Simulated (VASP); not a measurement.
Set up this calculation in VASP 6.6.1, as the native input.

```yaml
Task: electric field gradients
Functional: PBEsol
Potentials_or_basis: VASP PAW PBE potentials, release 64 (As_d)
Cutoff: 400 eV
k_mesh: 12 × 12 × 12
Occupations: fermi-dirac, width 0.05 eV
Spin: no spin polarisation
Dipole_correction: no
Further_INCAR_settings: ALGO = Normal; EDIFF = 1e-08; NBANDS = 22
```

The structure of As lies in POSCAR:

```
As
1.0
    1.9081937908      1.1016961988      3.7650727696
   -1.9081937908      1.1016961988      3.7650727696
    0.0000000000     -2.2033923975      3.7650727696
As
2
Direct
    0.2244335900      0.2244335900      0.2244335900
    0.7755664100      0.7755664100      0.7755664100
```

These files were run (other wordings do the same):

INCAR

```
PREC = Accurate ; ENCUT = 400
EDIFF = 1E-8 ; ISMEAR = -1
SIGMA = 0.05 ; LREAL = False
LASPH = True ; NELM = 120
ALGO = Normal ; ISIF = 2
LWAVE = False ; LCHARG = False
GGA = PS ; LEFG = True
NBANDS = 22 ; GGA_COMPAT = False
```

KPOINTS

```
regular mesh
0
Gamma
  12 12 12
```

Potentials or basis: VASP PAW PBE potentials, release 64 (As_d).

The run is started by

```bash
$ cat potpaw_PBE.64/As_d/POTCAR > POTCAR
$ mpirun -np 1 vasp_std > vasp.out
```

It gave:

```json
{"Pressure": "-4.5 GPa", "Largest force": "0.157 eV/Å", "Band gap on the k mesh": "zero (bands 15 and 16 overlap by 0.46 eV)", "Largest electric field gradient by atom": "As -51.5 V/Å²"}
```

Caveat: the cell stands under tension; without QUAD_EFG the Cq values of the log hold for a quadrupole moment of 1 mb, not for the nuclei; the PAW data sets were made with another functional, which shifts forces and pressure a little.

It took 64 s on 1 thread of AMD EPYC 9R45 96-Core Processor (Zen 5), with other jobs on the host, peak memory 0.2 GiB.
